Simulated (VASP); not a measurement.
A run of VASP 6.6.1:

Contents of INCAR:

```
SYSTEM = La2O3
ALGO = Normal ; EDIFF = 1E-6
EDIFFG = -0.002 ; ENCUT = 520
GGA = PE ; IBRION = 2
ISIF = 2 ; ISMEAR = 0
LASPH = .TRUE. ; LCHARG = .FALSE.
LREAL = .FALSE. ; LWAVE = .FALSE.
NELM = 80 ; NSW = 60
PREC = Accurate ; SIGMA = 0.02
```

KPOINTS

```
k-points
0
G
  9 9 4
  0 0 0
```

File POSCAR:

```
La2O3
1.0
    3.8830241602      0.0000000000      0.0000000000
   -1.9415120801      3.3627975663      0.0000000000
    0.0000000000      0.0000000000      5.9511616141
La O
2 3
Direct
    0.6666666667      0.3333333333      0.7560273862
    0.3333333333      0.6666666667      0.2439726138
    0.6666666667      0.3333333333      0.3534105382
    0.3333333333      0.6666666667      0.6465894618
    0.0000000000      0.0000000000      0.0000000000
```

Potentials or basis: VASP PAW PBE potentials, release 64 (La, O).

Launch:

```console
$ cat potpaw_PBE.64/La/POTCAR potpaw_PBE.64/O/POTCAR > POTCAR
$ mpirun -np 1 vasp_std > vasp.out
```

Hardware: 1 thread of Intel Xeon 8481C, with other jobs on the host.

**Question.** How long does it take, and how much memory?

**Answer.** Wall time 6.7 min on 1 thread of Intel Xeon 8481C, on a shared host, peak memory 0.26 GiB. Counts: scf iterations 43, k points 43, ion steps 7.
